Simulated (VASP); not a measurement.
Set up this calculation in VASP 6.6.1, as the native input.

| Item | Value |
| --- | --- |
| Task | single point |
| Functional | LDA |
| Potentials or basis | VASP PAW PBE potentials, release 64 (Eu) |
| Cutoff | 520 eV |
| k mesh | 10 × 10 × 5 |
| Occupations | fermi-dirac, width 0.08 eV |
| Spin | collinear spin, antiferromagnetic start |
| Starting moments | [7.0, -7.0] μB |
| Hubbard terms | Eu f U = 2.0 eV |
| Dipole correction | no |
| Further INCAR settings | ALGO = Normal; EDIFF = 1e-07; NBANDS = 28 |

The structure of Eu lies in POSCAR:

```
Eu
1.0
    1.9970665100     -3.4797093800      0.0000000000
    1.9970665100      3.4797093800      0.0000000000
    0.0000000000      0.0000000000      6.3407250500
Eu
2
Direct
    0.8368671400      0.1631328600      0.7500000000
    0.1631328600      0.8368671400      0.2500000000
```

These files were run (other wordings do the same):

INCAR

```
SYSTEM = Eu
PREC = Accurate ; ENCUT = 520
EDIFF = 1E-7 ; ISMEAR = -1
SIGMA = 0.08 ; LREAL = .FALSE.
LASPH = .TRUE. ; NELM = 150
ALGO = Normal ; ISIF = 2
LWAVE = .FALSE. ; LCHARG = .FALSE.
ISPIN = 2 ; MAGMOM = 7 -7
LORBIT = 11 ; LMAXMIX = 6
LDAU = .TRUE. ; LDAUTYPE = 2
LDAUL = 3 ; LDAUU = 2
LDAUJ = 0 ; LDAUPRINT = 1
GGA = CA ; NBANDS = 28
```

KPOINTS

```
Automatic mesh
0
G
  10 10 5
  0 0 0
```

Potentials or basis: VASP PAW PBE potentials, release 64 (Eu).

The run is started by

```console
$ cat potpaw_PBE.64/Eu/POTCAR > POTCAR
$ mpirun -np 1 vasp_std > vasp.out
```

It gave:

```
Pressure                                              : -2.3 GPa
Largest force                                         : 0.011 eV/Å
Band gap on the k mesh                                : zero (filled and empty bands overlap)
Net moment                                            : 0.00 μB per cell
Site moments                                          : Eu +6.73, -6.73 μB
Valence electrons inside the program's atomic spheres : Eu 14.73
```

Caveat: the antiferromagnetic order is the one typed at the start, and another may lie lower; the PAW data sets were made with another functional, which shifts forces and pressure a little; spin-orbit coupling is left out, which moves the levels of the heavy elements.

It took 17 min on 1 thread of Intel Xeon 8481C, with other jobs on the host, peak memory 0.44 GiB.
